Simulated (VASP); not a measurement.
## CoPdO2: single point with LDA

CoPdO2:

```
Co Pd O
1.0
     1.42626    0.82345    5.75646
    -1.42626    0.82345    5.75646
     0.00000   -1.64691    5.75646
Co Pd O
1 1 2
Direct
  0.50000 0.50000 0.50000
  0.00000 0.00000 0.00000
  0.87566 0.87566 0.87566
  0.12434 0.12434 0.12434
```

This cell differs from its parent crystal: functional LDA, strained.

```yaml
Program: VASP 6.6.1
Task: single point
Functional: LDA
Potentials_or_basis: VASP PAW LDA potentials, release 64 (Co, Pd, O)
Cutoff: 520 eV
k_mesh: 18 × 18 × 18
Occupations: gaussian, width 0.1 eV
Spin: no spin polarisation
Dipole_correction: no
Further_INCAR_settings: ALGO = Normal; EDIFF = 1e-06; NBANDS = 24
```

* Pressure: 7.3 GPa
* Largest force: 4.928 eV/Å

Forces on the atoms (eV/Å):
```
Co   0.000  0.000  0.000
Pd   0.000  0.000  0.000
O    0.000  0.000  4.928
O    0.000  0.000 -4.928
```

Stress tensor (GPa, compression positive):
```
11.82  0.00  0.00
 0.00 11.82  0.00
 0.00  0.00 -1.75
```

Levels at points of the mesh, in eV from the Fermi level:
| k point | band 12 | band 13 | band 14 | band 15 | band 16 | band 17 | band 18 | band 19 | band 20 | band 21 |
| --- | --- | --- | --- | --- | --- | --- | --- | --- | --- | --- |
| (0.00, 0.00, 0.00) | -1.93 | -1.93 | -1.28 | -1.28 | -0.46 | 1.91 | 2.68 | 2.68 | 6.05 | 10.51 |
| (0.50, 0.00, 0.00) | -1.63 | -1.46 | -0.90 | -0.15 | 0.32 | 1.24 | 2.33 | 3.22 | 7.64 | 10.63 |
| (0.50, 0.50, 0.00) | -1.54 | -1.45 | -1.25 | -0.15 | 0.08 | 1.72 | 2.49 | 3.11 | 8.18 | 9.64 |
| (0.50, 0.50, 0.50) | -1.94 | -1.94 | -0.91 | -0.91 | 0.03 | 2.46 | 2.54 | 2.54 | 5.06 | 9.68 |

Run time: 22 min on 1 thread of Intel(R) Xeon(R) 6975P-C (Granite Rapids), with other jobs on the host, peak memory 0.75 GiB.

Caveat: the cell differs from its parent crystal (functional LDA, strained); an odd number of electrons without spin polarisation forces a metal; a magnetic or distorted state may lie lower; the run has no spin polarisation; semilocal functionals often make such compounds metallic where correlation or magnetic order opens a gap, which also shifts bond lengths. Spin polarisation is off, so any magnetic state and its effect on volume and gap are missing.
